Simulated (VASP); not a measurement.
Input of a VASP 6.6.1 run:

INCAR

```
PREC = Accurate ; ENCUT = 400
EDIFF = 1E-6 ; ISMEAR = 0
SIGMA = 0.02 ; LREAL = F
LASPH = T ; NELM = 120
ALGO = Normal ; ISIF = 2
LWAVE = F ; LCHARG = T
LDIPOL = T ; IDIPOL = 3
DIPOL = 0.5 0.5 0.500 ; GGA = PE
IVDW = 12 ; LELF = T
LVHAR = T ; LVACPOTAV = T
NBANDS = 20 ; GGA_COMPAT = F
NELMDL = -8
```

KPOINTS

```
Automatic mesh
0
Gamma
  9 9 1
```

POSCAR

```
CdBrCl
1.0
    3.7795901290      0.0000000000      0.0000000000
   -1.8897950645      3.2732210676      0.0000000000
    0.0000000000      0.0000000000     32.0000000000
Cd Cl Br
1 1 1
Direct
    0.0000000000      0.0000000000      0.5019277553
    0.3333333333      0.6666666667      0.5516272125
    0.3333333333      0.6666666667      0.4464450322
```

Potentials or basis: VASP PAW PBE potentials, release 64 (Cd, Cl, Br).

Run with:

```bash
$ cat potpaw_PBE.64/Cd/POTCAR potpaw_PBE.64/Cl/POTCAR potpaw_PBE.64/Br/POTCAR > POTCAR
$ mpirun -np 1 vasp_std > vasp.out
```

Question: What does it give for the dispersion energy per atom?

Answer: -0.198 eV.

Question: Estimate the largest force.

Answer: 0.037 eV/Å.

Question: Estimate the band gap on the k mesh.

Answer: 2.53 eV.

Forces on the atoms (eV/Å):
```
Cd   0.000  0.000  0.001
Cl   0.000  0.000  0.037
Br   0.000  0.000 -0.037
```

Timing: the PBE+D3(BJ) single point behind this (3 atoms in its input) took 2.4 min of wall time on one MPI rank of Intel Xeon 8481C. The host was shared with other jobs, which can slow a run.
